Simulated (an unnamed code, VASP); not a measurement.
## One calculation of Ti5SiMo, two programs

```
CELL_PARAMETERS angstrom
3.76801 0.00000 0.00000
0.00000 3.76801 0.00000
0.00000 0.00000 6.72209
ATOMIC_POSITIONS crystal
Ti 0.00000 0.50000 0.29080
Ti 0.00000 0.50000 0.70920
Ti 0.50000 0.00000 0.29080
Ti 0.50000 0.00000 0.70920
Ti 0.00000 0.00000 0.00000
Si 0.00000 0.00000 0.50000
Mo 0.50000 0.50000 0.00000
```

Change from the starting cell: species swapped into the ZnPPt5 type (P4/mmm, No. 123).

Alike in both runs: task relaxation of cell and atoms; functional PBE; k mesh 4 × 4 × 3; occupations gaussian, width 0.2 eV; no spin polarisation.

|  | VASP | unnamed code |
| --- | --- | --- |
| version | VASP 6.6.1 | unnamed code |
| potentials or method | VASP PAW PBE potentials, release 64 (Ti_sv, Si, Mo_sv), cutoff 600 eV | scalar-relativistic, plane waves, PAW |
| valence electrons in the cell | 78 | 78 |

VASP gave:

```
gap on the k mesh at the Fermi level, each at its own relaxed structure (eV) : none
relaxed volume (Å³/atom)                                                     : 17.29
relaxed cell length with the largest relative difference (Å)                 : 6.223
```

Q: Estimate the unnamed code's values.

A: gap on the k mesh at the Fermi level, each at its own relaxed structure (eV): none; relaxed volume (Å³/atom): 17.30; relaxed cell length with the largest relative difference (Å): 6.137.

A gap of «none» marks a metal or a gap that the smearing closes.

The k mesh is coarse, so the values compare programs but aren't converged. Noted on VASP's run: the volume moved by over 15 %.

How long it took:

|  | VASP | unnamed code |
| --- | --- | --- |
| wall time | not given | 41 s |
| run on | 1 core | 1 thread |
| processor | Intel Xeon Platinum 8259CL (Skylake/Cascade Lake) | Intel Xeon 6975P-C (Granite Rapids) |
| launch command | `mpirun -np 1 vasp_std > vasp.out` | `dft run input.yaml --threads 1 --pin off --max-ram 2560MiB --backend cpu --events-out ev --progress --plain --runs-dir out` |

Each run was timed once on a host shared with other jobs, which can slow it. The unnamed code's time covers its whole relaxation, of 16 steps. The unnamed code was a development build.
